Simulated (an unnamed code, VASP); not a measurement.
## Two plane-wave programs on Ni

File INCAR:

```
SYSTEM = Ni
ALGO = Normal
EDIFF = 1E-7
ENCUT = 520
GGA = RE
ISIF = 2
ISMEAR = -1
ISPIN = 2
LASPH = .True.
LCHARG = .False.
LMAXMIX = 4
LORBIT = 11
LREAL = .False.
LWAVE = .False.
MAGMOM = 0.696 0.696 0.705 0.705
NBANDS = 32
NELM = 150
PREC = Accurate
SIGMA = 0.05
```

The input KPOINTS:

```
k-points
0
Gamma
  16 16 5
  0 0 0
```

POSCAR

```
Ni
1.0
    2.4716507172      0.0000000000      0.0000000000
   -1.2358253586      2.1405123104      0.0000000000
    0.0000000000      0.0000000000      8.0901269190
Ni
4
Direct
    1.0000000000      0.0000000000      1.0000000000
    0.0000000000      0.0000000000      0.5000000000
    0.3333333333      0.6666666667      0.2500000000
    0.6666666667      0.3333333333      0.7500000000
```

Input for the unnamed code:

```yaml
crystal:
  lattice:
    - [2.4716507172, 0.0, 0.0]
    - [-1.2358253586, 2.1405123104, 0.0]
    - [0.0, 0.0, 8.090126919]
  atoms:
    - { symbol: Ni, position: [1.0, 0.0, 1.0], spin: 0.696 }
    - { symbol: Ni, position: [0.0, 0.0, 0.5], spin: 0.696 }
    - { symbol: Ni, position: [0.3333333333, 0.6666666667, 0.25], spin: 0.705 }
    - { symbol: Ni, position: [0.6666666667, 0.3333333333, 0.75], spin: 0.705 }
hamiltonian:
  xc: revpbe
  pseudopotentials:
    kind: paw
    paw:
      Ni: "pseudopotentials/Ni.paw"
basis:
  ecutwfc: 420
  fft_grid_basis: typed
kpoints:
  mp_grid: { grid: [16, 16, 5], shift: [0, 0, 0] }
magnetization:
  spin_polarized: true
scf:
  occupations: { method: fermi_dirac, width: 0.05 }
  lower_state_search: "off"
output:
  stress: true
  write_density: true
  write_potential: true
  elf: true
  volumetric_format: npy
```

Alike in both runs: task single point; functional revPBE; k mesh 16 × 16 × 5; occupations fermi-dirac, width 0.05 eV; collinear spin.

|  | VASP | unnamed code |
| --- | --- | --- |
| version | VASP 6.6.1 | unnamed code |
| potentials or method | VASP PAW PBE potentials, release 64 (Ni) | plane waves (420 eV) with PAW, scalar-relativistic |
| plane-wave cutoff (eV) | 520 | 420 |
| valence electrons in the cell | 40 | 72 |

VASP gave:

| Quantity | Value |
| --- | --- |
| pressure (GPa) | 8.0 |
| traceless stress, the component that is largest in VASP (GPa) | 0.41 |
| net moment per atom (μB) | 0.61 |
| size of the moment on the site where the two differ most (μB) | 0.62 |

Estimate the unnamed code's values.

pressure (GPa): 8.0; traceless stress, the component that is largest in VASP (GPa): 0.36; net moment per atom (μB): 0.62; size of the moment on the site where the two differ most (μB): 0.66.

VASP's potentials were made for PBE, not for revPBE. Site moments also hang on the region over which each program counts them. VASP's potentials hold 40 valence electrons a cell and the unnamed code's 72, so a difference there can come from the potentials and not from the codes.
